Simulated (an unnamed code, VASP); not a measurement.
## One calculation of BaTiO3, two programs

The input INCAR:

```
SYSTEM = BaTiO3
PREC = Accurate ; ENCUT = 520
EDIFF = 1E-7 ; ISMEAR = -1
SIGMA = 0.08 ; LREAL = .FALSE.
LASPH = .TRUE. ; NELM = 80
ALGO = Normal ; ISIF = 2
LWAVE = .FALSE. ; LCHARG = .TRUE.
GGA = PS ; LELF = .TRUE.
LVHAR = .TRUE. ; NBANDS = 28
```

File KPOINTS:

```
Automatic mesh
0
G
  7 7 7
  0 0 0
```

POSCAR

```
BaTiO3
1.0
    3.9998000000     -0.0399980000     -0.0399980000
   -0.0399980000      3.9998000000     -0.0399980000
   -0.0401800000     -0.0401800000      4.0180000000
Ba Ti O
1 1 3
Direct
    0.0000000000      0.0000000000      0.0000000000
    0.5000000000      0.5000000000      0.4820000000
    0.5000000000      0.5000000000      0.0160000000
    0.5000000000      0.0000000000      0.5150000000
    0.0000000000      0.5000000000      0.5150000000
```

Input for the unnamed code:

```yaml
crystal:
  lattice:
    - [3.9998, -0.039998, -0.039998]
    - [-0.039998, 3.9998, -0.039998]
    - [-0.04018, -0.04018, 4.018]
  atoms:
    - { symbol: Ba, position: [0.0, 0.0, 0.0] }
    - { symbol: Ti, position: [0.5, 0.5, 0.482] }
    - { symbol: O, position: [0.5, 0.5, 0.016] }
    - { symbol: O, position: [0.5, 0.0, 0.515] }
    - { symbol: O, position: [0.0, 0.5, 0.515] }
kpoints:
  mp_grid: { grid: [7, 7, 7] }
  band_path:
    path:
      - [0.0, 0.0, 0.0]
      - [-0.5, 0.5, 0.0]
      - [-0.5, 0.5, 0.5]
      - [0.0, 0.0, 0.5]
      - [0.0, 0.0, 0.0]
      - [-0.5, 0.0, 0.5]
      - [0.0, 0.0, 0.0]
      - [-0.5, 0.0, 0.0]
    npoints: 5
scf:
  occupations: { method: fermi_dirac, width: 0.08 }
hamiltonian:
  xc: pbesol
  pseudopotentials: { kind: all_electron, lapw: { basis_error: 0.001 } }
output:
  forces: true
  stress: true
  eigenvalues: true
```

Change from the starting cell: equal xy, yz and zx shear strains of -2 %.

Alike in both runs: task single point; functional PBEsol; k mesh 7 × 7 × 7; occupations fermi-dirac, width 0.08 eV; no spin polarisation.

```csv
,VASP,unnamed code
version,VASP 6.6.1,unnamed code
potentials or method,"VASP PAW PBE potentials, release 64 (Ba_sv, Ti_sv, O), cutoff 520 eV","all-electron LAPW, scalar-relativistic"
```

|  | VASP | unnamed code | unnamed code less VASP |
| --- | --- | --- | --- |
| pressure (GPa) | -1.7 | -3.5 | -1.82 |
| traceless stress, the component that is largest in VASP (GPa) | 2.50 | 2.43 | -0.071 |
| rms of the force components (eV/Å) | 0.116 | 0.125 | +0.0089 |

VASP's potentials were made for PBE, not for PBEsol. Atom by atom the forces differ by 0.019 eV/Å (rms over components). The unnamed code ran all-electron here, and VASP with PAW potentials.

Neither program's run includes spin-orbit coupling.

Time and hardware:

- unnamed code: 74 s of wall time on 2 threads of an Intel Xeon 6975P-C (Granite Rapids), started by `dft run input.yaml --threads 2 --pin off --max-ram 8192MiB --backend cpu --events-out ev --progress --plain --runs-dir out`.

Each time is that of a single run on a shared host, so it is rough. A time includes anything else that the run computed. The unnamed code was a development build.
